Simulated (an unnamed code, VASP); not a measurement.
# TiAl in VASP and in the unnamed code

Contents of INCAR:

```
  PREC = Accurate
  ENCUT = 500
  EDIFF = 1E-6
  ISMEAR = 0
  SIGMA = 0.1
  LREAL = F
  LASPH = T
  NELM = 120
  ALGO = Normal
  ISIF = 2
  LWAVE = F
  LCHARG = F
  NBANDS = 14
  GGA_COMPAT = F
```

Contents of KPOINTS:

```
regular mesh
0
Gamma
  14 14 10
```

The input POSCAR:

```
TiAl
1.0
    2.8107518100      0.0000000000      0.0000000000
    0.0000000000      2.8107518100      0.0000000000
    0.0000000000      0.0000000000      4.0664219200
Ti Al
1 1
Direct
    0.5000000000      0.5000000000      0.5000000000
    0.0000000000      0.0000000000      0.0000000000
```

Input for the unnamed code:

```yaml
crystal:
  lattice:
    - [2.81075181, 0.0, 0.0]
    - [0.0, 2.81075181, 0.0]
    - [0.0, 0.0, 4.06642192]
  atoms:
    - { symbol: Ti, position: [0.5, 0.5, 0.5] }
    - { symbol: Al, position: [0.0, 0.0, 0.0] }
basis:
  ecutwfc: 420
kpoints:
  mp_grid: { grid: [14, 14, 10] }
hamiltonian:
  xc: lda
  pseudopotentials: { kind: paw, paw: { folder: soft_1 } }
scf:
  occupations: { method: gaussian, width: 0.1 }
output:
  forces: true
  stress: true
  eigenvalues: true
  write_density: true
  write_potential: true
  elf: true
  volumetric_format: npy
```

Alike in both runs: task single point; functional LDA; k mesh 14 × 14 × 10; occupations gaussian, width 0.1 eV; no spin polarisation.

|  | VASP | unnamed code |
| --- | --- | --- |
| version | VASP 6.6.1 | unnamed code |
| potentials or method | VASP PAW LDA potentials, release 64 (Ti_sv, Al) | scalar-relativistic, plane waves, PAW |
| plane-wave cutoff (eV) | 500 | 420 |
| valence electrons in the cell | 15 | 15 |

|  | VASP | unnamed code | unnamed code less VASP |
| --- | --- | --- | --- |
| gap on the k mesh at the Fermi level (eV) | none | none | - |
| pressure (GPa) | -5.5 | -5.7 | -0.15 |
| traceless stress, the component that is largest in VASP (GPa) | 0.09 | 0.08 | -0.014 |

The unnamed code warns that its potentials were made for another functional, while VASP's fit it. LDA's correlation is that of Perdew and Zunger in VASP and of Perdew and Wang (1992) in the unnamed code. A gap of «none» marks a metal or a gap that the smearing closes.

How long it took:

- unnamed code: 0.99 s of wall time on 4 threads of an Intel Xeon 6975P-C (Granite Rapids), started by `dft run input.yaml --threads 4 --pin off --max-ram 10240MiB --backend cpu --events-out ev --progress --plain --runs-dir out`.

Each run was timed once on a shared host, so it is rough. A time includes anything else that the run computed. The unnamed code was a development build.
